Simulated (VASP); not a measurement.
# BP (F-43m) in VASP: further runs

Runs on BP. Level: LDA. Tasks: vibrations by perturbation theory.

Everything below comes from runs of VASP 6.6.1. Logs are shortened: lines on timing, memory, paths and dates and some standing lists are left out, and cuts for length are marked.

**1. The cell of the first run**

The structure is cubic, space group F-43m (No. 216). The conventional cell has a = 4.521 Å, b = 4.521 Å, c = 4.521 Å, α = 90.00°, β = 90.00°, γ = 90.00°. Within 2.6 Å of B (site symmetry -43m) lie 4 P at 1.96 Å. Within 2.6 Å of P (site symmetry -43m) lie 4 B at 1.96 Å.

**2. Vibrations by perturbation theory, LDA**

The input, INCAR:

```
SYSTEM = BP
ALGO = Normal
EDIFF = 1E-8
ENCUT = 500
GGA_COMPAT = .False.
IBRION = 8
ISIF = 2
ISMEAR = 1
LASPH = .True.
LCHARG = .True.
LREAL = .False.
LWAVE = .False.
NELM = 120
NSW = 1
PREC = Accurate
SIGMA = 0.025
```

The input, KPOINTS:

```
k-points
0
Gamma
  8 8 8
  0 0 0
```

The input, POSCAR:

```
BP
1.0
    0.0000000000      2.2602517813      2.2602517813
    2.2602517813      0.0000000000      2.2602517813
    2.2602517813      2.2602517813      0.0000000000
B P
1 1
Direct
    0.0000000000      0.0000000000      0.0000000000
    0.7500000000      0.7500000000      0.7500000000
```

Potentials or basis: VASP PAW LDA potentials, release 64 (B, P).

Launch:

```
cat potpaw_LDA.64/B/POTCAR potpaw_LDA.64/P/POTCAR > POTCAR
mpirun -np 1 vasp_std > vasp.out
```

OUTCAR:

```text
SYSTEM = BP
   EDIFF = 1E-8
   ENCUT = 500
   IBRION = 8
   ISIF = 2
   ISMEAR = 1
   LASPH = .True.
   LREAL = .False.
   NELM = 120
   NSW = 1
   PREC = Accurate

 ion  position               nearest neighbor table
   1  0.000  0.000  0.000-   2 1.96   2 1.96   2 1.96   2 1.96
   2  0.750  0.750  0.750-   1 1.96   1 1.96   1 1.96   1 1.96

  LATTYP: Found a face centered cubic cell.
 ALAT       =     4.5205035626

  Lattice vectors:

 A1 = (   0.0000000000,   2.2602517813,   2.2602517813)
 A2 = (   2.2602517813,   0.0000000000,   2.2602517813)
 A3 = (   2.2602517813,   2.2602517813,   0.0000000000)

Analysis of symmetry for initial positions (statically):
=====================================================================
 Subroutine PRICEL returns:
 Original cell was already a primitive cell.

 Routine SETGRP: Setting up the symmetry group for a
 face centered cubic supercell.

 Subroutine GETGRP returns: Found 24 space group operations
 (whereof 24 operations were pure point group operations)
 out of a pool of 48 trial point group operations.

The static configuration has the point symmetry T_d .

Analysis of symmetry for dynamics (positions and initial velocities):
=====================================================================
 Subroutine PRICEL returns:
 Original cell was already a primitive cell.

 Routine SETGRP: Setting up the symmetry group for a
 face centered cubic supercell.

 Subroutine GETGRP returns: Found 24 space group operations
 (whereof 24 operations were pure point group operations)
 out of a pool of 48 trial point group operations.

The dynamic configuration has the point symmetry T_d .

 Subroutine INISYM returns: Found 24 space group operations
 (whereof 24 operations are pure point group operations),
 and found     1 'primitive' translations

----------------------------------------------------------------------------------------

                                     Primitive cell

  volume of cell :      23.0941

  direct lattice vectors                    reciprocal lattice vectors
     0.000000000  2.260251781  2.260251781    -0.221214293  0.221214293  0.221214293
     2.260251781  0.000000000  2.260251781     0.221214293 -0.221214293  0.221214293
     2.260251781  2.260251781  0.000000000     0.221214293  0.221214293 -0.221214293

  length of vectors
     3.196478723  3.196478723  3.196478723     0.383154395  0.383154395  0.383154395

  position of ions in fractional coordinates (direct lattice)
     0.000000000  0.000000000  0.000000000
     0.750000000  0.750000000  0.750000000

  ion indices of the primitive-cell ions
   primitive index   ion index
                 1           1
                 2           2

----------------------------------------------------------------------------------------

 KPOINTS: k-points

Automatic generation of k-mesh.
 Grid dimensions read from file:
 generate k-points for:    8    8    8

 Generating k-lattice:

  Cartesian coordinates                     Fractional coordinates (reciprocal lattice)
    -0.027651787  0.027651787  0.027651787     0.125000000  0.000000000  0.000000000
     0.027651787 -0.027651787  0.027651787     0.000000000  0.125000000  0.000000000
     0.027651787  0.027651787 -0.027651787     0.000000000  0.000000000  0.125000000

  Length of vectors
[... 79 lines left out ...]
   LORBIT       =      0    0 simple, 1 ext, 2 COOP (PROOUT), +10 PAW based schemes
   GGA     = CA    functional components
   LHFCALC =     F    Hartree Fock is set to
   AEXX    =    0.0000 exact exchange contribution
   IVDW    =     0    specifies the selected vdW correction
   LEPSILON=     F    determine dielectric tensor
   LRPA    =     F    only Hartree local field effects (RPA)
 non-spin polarized calculation
 Methfessel and Paxton  Order N= 1 SIGMA  =   0.03
  energy-cutoff  :      500.00
  volume of cell :       23.09
 maximum number of plane-waves:       604
   NGX = 11   NGY = 11   NGZ = 11

--------------------------------------- Ionic step        1  -------------------------------------------

 number of electron       8.0000001 magnetization

 Free energy of the ion-electron system (eV)
  ---------------------------------------------------
  ext. energy  EPLUGINS =         0.00000000
  ---------------------------------------------------
  free energy    TOTEN  =       -14.39215393 eV

  energy without entropy =      -14.39216242  energy(sigma->0) =      -14.39215676

 E-fermi :   7.5670     XC(G=0): -11.1356

 val. band max:        7.5459751837   @ k =   0.0000   0.0000   0.0000
 cond. band min:       8.7508061876   @ k =   0.3750   0.3750   0.0000
 fundamental gap:      1.2048310039
 Fermi energy:         7.5670220686

 k-point     1 :       0.0000    0.0000    0.0000
  band No.  band energies     occupation
      1      -7.9473      2.00000
      2       7.5460      2.00000
      3       7.5460      2.00000
      4       7.5460      2.00000
      5      10.9419      0.00000
      6      10.9419      0.00000
      7      10.9419      0.00000
      8      15.0917      0.00000
[... 243 lines left out ...]
 k-point    24 :      -0.3750    0.2500    0.1250
  band No.  band energies     occupation
      1      -3.9107      2.00000
      2      -0.9355      2.00000
      3       3.0054      2.00000
      4       4.3971      2.00000
      5      11.6634      0.00000
      6      12.7590      0.00000
      7      15.8756      0.00000
      8      17.2990      0.00000

 [... further k-points ...]

------------------------ aborting loop because EDIFF is reached ----------------------------------------

  FORCE on cell =-STRESS in cart. coord.  units (eV):
  Direction    XX          YY          ZZ          XY          YZ          ZX
  --------------------------------------------------------------------------------------
  -------------------------------------------------------------------------------------
  Total       -0.4988106     -0.4988106     -0.4988106      0.0000000     -0.0000000      0.0000000
  in kB      -34.6055555    -34.6055555    -34.6055555      0.0000000     -0.0000000      0.0000000
  external PRESSURE =     -34.6055555 kB  Pullay stress =       0.0000000 kB

 VOLUME and BASIS-vectors are now :
 -----------------------------------------------------------------------------
  energy-cutoff  :      500.00
  volume of cell :       23.09
      direct lattice vectors                 reciprocal lattice vectors
     0.000000000  2.260251781  2.260251781    -0.221214293  0.221214293  0.221214293
     2.260251781  0.000000000  2.260251781     0.221214293 -0.221214293  0.221214293
     2.260251781  2.260251781  0.000000000     0.221214293  0.221214293 -0.221214293

 POSITION                                       TOTAL-FORCE (eV/Angst)
 -----------------------------------------------------------------------------------
      0.00000      0.00000      0.00000         0.000000     -0.000000     -0.000000
      3.39038      3.39038      3.39038        -0.000000      0.000000      0.000000
 -----------------------------------------------------------------------------------
    total drift:                               -0.000000     -0.000000     -0.000000

  FREE ENERGIE OF THE ION-ELECTRON SYSTEM (eV)
  ---------------------------------------------------
  free  energy   TOTEN  =       -14.3921539317 eV

  energy  without entropy=      -14.3921624247  energy(sigma->0) =      -14.39215676

[... ionic steps 2 to 3 ...]

--------------------------------------- Ionic step        4  -------------------------------------------

------------------------ aborting loop because EDIFF is reached ----------------------------------------

[... ionic steps 5 to 6 ...]

--------------------------------------- Ionic step        7  -------------------------------------------

 Free energy of the ion-electron system (eV)
  ---------------------------------------------------
  ---------------------------------------------------
  free energy    TOTEN  =        -0.04124905 eV

  energy without entropy =       -0.04124894

------------------------ aborting loop because EDIFF is reached ----------------------------------------

 INTERNAL STRAIN TENSOR  FOR ION    2  DIRECTION 1   (eV/Angst):
 -----------------------------------------------------------------------------
    -0.03523  0.00000  0.00000
     0.00000  0.02084  6.61534
     0.00000  6.61534  0.02084

 INTERNAL STRAIN TENSOR FOR ION    2 for displacements in x,y,z  (eV/Angst):
          X           Y           Z          XY          YZ          ZX
  --------------------------------------------------------------------------------
  x    -0.00000     0.00000     0.00000     0.00000     6.61534     0.00000
  y     0.00000    -0.00000     0.00000     0.00000     0.00000     6.61534
  z     0.00000     0.00000    -0.00000     6.61534     0.00000     0.00000

 SECOND DERIVATIVES (NOT SYMMETRIZED)
 ------------------------------------
               1X          1Y          1Z          2X          2Y          2Z
  1X   -18.962895    0.000000    0.000000   18.962895    0.000000    0.000000
  1Y     0.000000  -18.962895    0.000000    0.000000   18.962895    0.000000
  1Z     0.000000    0.000000  -18.962895    0.000000    0.000000   18.962895
  2X    18.959004    0.000000    0.000000  -18.959004    0.000000    0.000000
  2Y     0.000000   18.959004    0.000000    0.000000  -18.959004    0.000000
  2Z     0.000000    0.000000   18.959004    0.000000    0.000000  -18.959004

 Eigenvectors and eigenvalues of the dynamical matrix
 ----------------------------------------------------

   1 f  =   24.047512 THz   151.094972 2PiTHz  802.138645 cm-1    99.452472 meV
             X         Y         Z           dx          dy          dz
      0.000000  0.000000  0.000000     0.860994   -0.000000    0.000000
      3.390378  3.390378  3.390378    -0.508616    0.000000    0.000000
[... 21 lines left out ...]
   6 f/i=    0.001080 THz     0.006789 2PiTHz    0.036039 cm-1     0.004468 meV
             X         Y         Z           dx          dy          dz
      0.000000  0.000000  0.000000     0.386185   -0.330984    0.000000
      3.390378  3.390378  3.390378     0.653742   -0.560296    0.000000

--------------------------------------------------------------------------------------------------------

 ELASTIC MODULI CONTR FROM IONIC RELAXATION (kBar)
 Direction    XX          YY          ZZ          XY          YZ          ZX
 --------------------------------------------------------------------------------
 XX          -0.0000      0.0000      0.0000     -0.0000      0.0000     -0.0000
 YY           0.0000     -0.0000     -0.0000     -0.0000     -0.0000      0.0000
 ZZ           0.0000     -0.0000     -0.0000      0.0000     -0.0000     -0.0000
 XY          -0.0000     -0.0000      0.0000   -171.4337      0.0000      0.0000
 YZ           0.0000     -0.0000     -0.0000      0.0000   -171.4337     -0.0000
 ZX          -0.0000      0.0000     -0.0000      0.0000     -0.0000   -171.4337
 --------------------------------------------------------------------------------
```

It took 34 s on 1 thread of Intel Xeon 8481C, shared host; peak memory 0.16 GiB.

What came out:

```
Highest phonon frequency at Γ, LO-TO splitting left out : 802 cm⁻¹
```

Phonon frequencies in cm⁻¹ (negative: imaginary):
```tsv
q point	frequencies
(0.000, 0.000, 0.000)	0 0 0 802 802 802
```

Caveat: the cell stands under pressure or tension, which shifts response properties.

(Part 1 of 2 ends here.)
